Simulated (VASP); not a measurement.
# Ti (Fd-3m) in VASP: electric field gradients with PBE

Aim: the electric field gradients of Ti with PBE.

All numbers are computed with VASP 6.6.1; they aren't measurements. Logs are shortened: lines on timing, memory, paths and dates and some standing lists are left out, and cuts for length are marked.

## 1. The cell of the first run

It takes space group Fd-3m (No. 227, cubic). The conventional cell has a = 5.680 Å, b = 5.680 Å, c = 5.680 Å, α = 90.00°, β = 90.00°, γ = 90.00°. Ti (site symmetry -43m) has 4 Ti at 2.46 Å within 3.2 Å.

This isn't the form of Ti at room conditions, which is hcp.

## 2. Electric field gradients, PBE

Input file INCAR:

```
PREC = Accurate ; ENCUT = 400
EDIFF = 1E-8 ; ISMEAR = -1
SIGMA = 0.05 ; LREAL = False
LASPH = True ; NELM = 120
ALGO = Normal ; ISIF = 2
LWAVE = False ; LCHARG = False
GGA = PE ; LEFG = True
NBANDS = 19 ; GGA_COMPAT = False
```

Input file KPOINTS:

```
regular mesh
0
Gamma
  11 11 11
```

Input file POSCAR:

```
Ti
1.0
    0.0000000000      2.8397985262      2.8397985262
    2.8397985262      0.0000000000      2.8397985262
    2.8397985262      2.8397985262      0.0000000000
Ti
2
Direct
    0.0000000000      0.0000000000      0.0000000000
    0.2500000000      0.2500000000      0.2500000000
```

Potentials or basis: VASP PAW PBE potentials, release 64 (Ti_sv).

Command:

```sh
> cat potpaw_PBE.64/Ti_sv/POTCAR > POTCAR
> mpirun -np 1 vasp_std > vasp.out
```

OUTCAR:

```text
PREC = Accurate
   ENCUT = 400
   EDIFF = 1E-8
   ISMEAR = -1
   LREAL = False
   LASPH = True
   NELM = 120
   ISIF = 2
   GGA = PE

 ion  position               nearest neighbor table
   1  0.000  0.000  0.000-   2 2.46   2 2.46   2 2.46   2 2.46
   2  0.250  0.250  0.250-   1 2.46   1 2.46   1 2.46   1 2.46

  LATTYP: Found a face centered cubic cell.
 ALAT       =     5.6795970524

  Lattice vectors:

 A1 = (   0.0000000000,   2.8397985262,   2.8397985262)
 A2 = (   2.8397985262,   0.0000000000,   2.8397985262)
 A3 = (   2.8397985262,   2.8397985262,   0.0000000000)

Analysis of symmetry for initial positions (statically):
=====================================================================
 Subroutine PRICEL returns:
 Original cell was already a primitive cell.

 Routine SETGRP: Setting up the symmetry group for a
 face centered cubic supercell.

 Subroutine GETGRP returns: Found 48 space group operations
 (whereof 24 operations were pure point group operations)
 out of a pool of 48 trial point group operations.

The static configuration has the point symmetry T_d .
 The point group associated with its full space group is O_h .

Analysis of symmetry for dynamics (positions and initial velocities):
=====================================================================
 Subroutine PRICEL returns:
 Original cell was already a primitive cell.

 Routine SETGRP: Setting up the symmetry group for a
 face centered cubic supercell.

 Subroutine GETGRP returns: Found 48 space group operations
 (whereof 24 operations were pure point group operations)
 out of a pool of 48 trial point group operations.

The dynamic configuration has the point symmetry T_d .
 The point group associated with its full space group is O_h .

 Subroutine INISYM returns: Found 48 space group operations
 (whereof 24 operations are pure point group operations),
 and found     1 'primitive' translations

----------------------------------------------------------------------------------------

                                     Primitive cell

  volume of cell :      45.8029

  direct lattice vectors                    reciprocal lattice vectors
     0.000000000  2.839798526  2.839798526    -0.176068829  0.176068829  0.176068829
     2.839798526  0.000000000  2.839798526     0.176068829 -0.176068829  0.176068829
     2.839798526  2.839798526  0.000000000     0.176068829  0.176068829 -0.176068829

  length of vectors
     4.016081590  4.016081590  4.016081590     0.304960157  0.304960157  0.304960157

  position of ions in fractional coordinates (direct lattice)
     0.000000000  0.000000000  0.000000000
     0.250000000  0.250000000  0.250000000

  ion indices of the primitive-cell ions
   primitive index   ion index
                 1           1
                 2           2

----------------------------------------------------------------------------------------

 KPOINTS: regular mesh

Automatic generation of k-mesh.
 Grid dimensions read from file:
 generate k-points for:   11   11   11

 Generating k-lattice:

  Cartesian coordinates                     Fractional coordinates (reciprocal lattice)
    -0.016006257  0.016006257  0.016006257     0.090909091  0.000000000  0.000000000
     0.016006257 -0.016006257  0.016006257     0.000000000  0.090909091  0.000000000
     0.016006257  0.016006257 -0.016006257     0.000000000  0.000000000  0.090909091

  Length of vectors
     0.027723651  0.027723651  0.027723651

  Shift w.r.t. Gamma in fractional coordinates (k-lattice)
     0.000000000  0.000000000  0.000000000

 Subroutine IBZKPT returns following result:
 ===========================================

 Found     56 irreducible k-points:

 Following reciprocal coordinates:
            Coordinates               Weight
  0.000000  0.000000  0.000000      1.000000
  0.090909  0.000000  0.000000      8.000000
  0.181818  0.000000  0.000000      8.000000
  0.272727  0.000000  0.000000      8.000000
  0.363636  0.000000  0.000000      8.000000
  0.454545  0.000000  0.000000      8.000000
[... 16 lines left out ...]
 -0.272727  0.181818  0.000000     24.000000
 -0.181818  0.181818  0.000000     12.000000
 [... further k-points ...]
   k-points           NKPTS =     56   k-points in BZ     NKDIM =     56   number of bands    NBANDS=     19
   number of dos      NEDOS =    301   number of ions     NIONS =      2
   total plane-waves  NPLWV =  21952
   dimension x,y,z NGX =    28 NGY =   28 NGZ =   28
   dimension x,y,z NGXF=    56 NGYF=   56 NGZF=   56
   ions per type =               2
   NGX,Y,Z   is equivalent  to a cutoff of  11.59, 11.59, 11.59 a.u.
   NGXF,Y,Z  is equivalent  to a cutoff of  23.18, 23.18, 23.18 a.u.
 SYSTEM =  unknown system
   PREC   = accura    normal or accurate (medium, high low for compatibility)
   ISTART =      0    job   : 0-new  1-cont  2-samecut
   ICHARG =      2    charge: 1-file 2-atom 10-const
   ISPIN  =      1    spin polarized calculation?
   LNONCOLLINEAR =      F non collinear calculations
   LSORBIT =      F    spin-orbit coupling
   LASPH  =      T    aspherical Exc in radial PAW
   ENCUT  =  400.0 eV  29.40 Ry    5.42 a.u.   6.55  6.55  6.55*2*pi/ulx,y,z
   NELM   =    120;   NELMIN=  2; NELMDL= -5     # of ELM steps
   EDIFF  = 0.1E-07   stopping-criterion for ELM
   LREAL  =      F    real-space projection
   EDIFFG = 0.1E-06   stopping-criterion for IOM
   NSW    =      0    number of steps for IOM
   IBRION =     -1    ionic relax: 0-MD 1-quasi-New 2-CG
   NFREE  =      0    steps in history (QN), initial steepest desc. (CG)
   ISIF   =      2    stress and relaxation
   ISYM   =      2    0-nonsym 1-usesym 2-fastsym
   POTIM  = 0.5000    time-step for ionic-motion
   TEBEG  =    0.0;   TEEND  =   0.0 temperature during run
   PSTRESS=    0.0 pullay stress
   NELECT =      24.0000    total number of electrons
   NUPDOWN=      -1.0000    fix difference up-down
   EMIN   =  10.00;   EMAX   =-10.00  energy-range for DOS
   EFERMI =   0.00;   METHOD = LEGACY
   ISMEAR =    -1;   SIGMA  =   0.05  broadening in eV -4-tet -1-fermi 0-gaus
   EFERMI_NEDOS =   21; number of points for ismear=-14 and -15
   IALGO  =     38    algorithm
   IMIX   =      4    mixing-type and parameters
     AMIX     =   0.40;   BMIX     =  1.00
     AMIX_MAG =   1.60;   BMIX_MAG =  1.00
  volume/ion in A,a.u.               =      22.90       154.55
  Fermi-wavevector in a.u.,A,eV,Ry     =   1.319819  2.494096 23.700291  1.741922
  Thomas-Fermi vector in A             =   2.449690
   LORBIT       =      0    0 simple, 1 ext, 2 COOP (PROOUT), +10 PAW based schemes
   GGA     = PE    functional components
   LHFCALC =     F    Hartree Fock is set to
   AEXX    =    0.0000 exact exchange contribution
   IVDW    =     0    specifies the selected vdW correction
   LEPSILON=     F    determine dielectric tensor
   LRPA    =     F    only Hartree local field effects (RPA)
 non-spin polarized calculation
  energy-cutoff  :      400.00
  volume of cell :       45.80
 maximum number of plane-waves:       869
 NGX is ok and might be reduce to    28
   NGX = 13   NGY = 13   NGZ = 13

 number of electron      23.9999987 magnetization

 Free energy of the ion-electron system (eV)
  ---------------------------------------------------
  ext. energy  EPLUGINS =         0.00000000
  ---------------------------------------------------
  free energy    TOTEN  =       -10.97619087 eV

  energy without entropy =      -10.91576152  energy(sigma->0) =      -10.94597620

 E-fermi :   5.3582     XC(G=0):  -9.9492

 val. band max:        5.3533818771   @ k =   0.3636   0.2727   0.0000
 cond. band min:       5.3615848806   @ k =   0.2727   0.2727   0.0000
 fundamental gap:      0.0082030035
 Fermi energy:         5.3582416544

 k-point     1 :       0.0000    0.0000    0.0000
  band No.  band energies     occupation
      1     -51.3618      2.00000
      2     -50.8648      2.00000
      3     -27.8208      2.00000
      4     -27.8208      2.00000
      5     -27.8208      2.00000
      6     -27.0943      2.00000
[... 11 lines left out ...]
     18       9.2242      0.00000
     19       9.2242      0.00000
[... 485 lines left out ...]
 k-point    24 :      -0.1818    0.1818    0.0000
  band No.  band energies     occupation
      1     -51.2898      2.00000
      2     -50.9377      2.00000
      3     -27.9317      2.00000
      4     -27.8728      2.00000
      5     -27.7722      2.00000
      6     -27.1486      2.00000
[... 11 lines left out ...]
     18       8.6784      0.00000
     19       9.3649      0.00000

 [... further k-points ...]

------------------------ aborting loop because EDIFF is reached ----------------------------------------

  FORCE on cell =-STRESS in cart. coord.  units (eV):
  Direction    XX          YY          ZZ          XY          YZ          ZX
  --------------------------------------------------------------------------------------
  -------------------------------------------------------------------------------------
  Total       -0.2087537     -0.2087537     -0.2087537      0.0000000      0.0000000     -0.0000000
  in kB       -7.3021723     -7.3021723     -7.3021723      0.0000000      0.0000000     -0.0000000
  external PRESSURE =      -7.3021723 kB  Pullay stress =       0.0000000 kB

 VOLUME and BASIS-vectors are now :
 -----------------------------------------------------------------------------
  energy-cutoff  :      400.00
  volume of cell :       45.80
      direct lattice vectors                 reciprocal lattice vectors
     0.000000000  2.839798526  2.839798526    -0.176068829  0.176068829  0.176068829
     2.839798526  0.000000000  2.839798526     0.176068829 -0.176068829  0.176068829
     2.839798526  2.839798526  0.000000000     0.176068829  0.176068829 -0.176068829

 POSITION                                       TOTAL-FORCE (eV/Angst)
 -----------------------------------------------------------------------------------
      0.00000      0.00000      0.00000         0.000000     -0.000000      0.000000
      1.41990      1.41990      1.41990        -0.000000      0.000000     -0.000000
 -----------------------------------------------------------------------------------
    total drift:                                0.000000      0.000000      0.000000

  FREE ENERGIE OF THE ION-ELECTRON SYSTEM (eV)
  ---------------------------------------------------
  free  energy   TOTEN  =       -10.9761908743 eV

  energy  without entropy=      -10.9157615159  energy(sigma->0) =      -10.94597620

 Electric field gradients (V/A^2)
---------------------------------------------------------------------
 ion       V_xx      V_yy      V_zz      V_xy      V_xz      V_yz
---------------------------------------------------------------------
   1       0.000     0.000    -0.000     0.001     0.001     0.001
   2       0.000    -0.000    -0.000     0.001     0.001     0.001
---------------------------------------------------------------------

 Electric field gradients after diagonalization (V/A^2)
 (convention: |V_zz| > |V_xx| > |V_yy|)
----------------------------------------------------------------------
 ion       V_xx      V_yy      V_zz     asymmetry (V_yy - V_xx)/ V_zz
----------------------------------------------------------------------
   1      -0.001    -0.001     0.003       0.000
   2      -0.001    -0.001     0.003       0.000
----------------------------------------------------------------------

           NMR quadrupolar parameters

 Cq : quadrupolar parameter    Cq=e*Q*V_zz/h
 eta: asymmetry parameters     (V_yy - V_xx)/ V_zz
 Q  : nuclear electric quadrupole moment in mb (millibarn)
----------------------------------------------------------------------
 ion       Cq(MHz)       eta       Q (mb)
----------------------------------------------------------------------
   1       0.000       0.000       1.000
   2       0.000       0.000       1.000
----------------------------------------------------------------------
```

Run time: 53 s. Hardware: 1 thread of AMD EPYC (Zen 3), shared host; peak memory 0.14 GiB.

Results:

* Free energy: -10.9762 eV
* Pressure: -0.7 GPa
* Band gap on the k mesh: zero (bands 12 and 13 overlap by 0.20 eV)
* Largest electric field gradient by atom: under 0.05 V/Å² on every atom

Levels at points of the mesh, in eV from the Fermi level:
```
           k point  band 10  band 11  band 12  band 13  band 14  band 15
(0.00, 0.00, 0.00)    -0.61    -0.61    -0.15    -0.15    -0.15     1.68
```
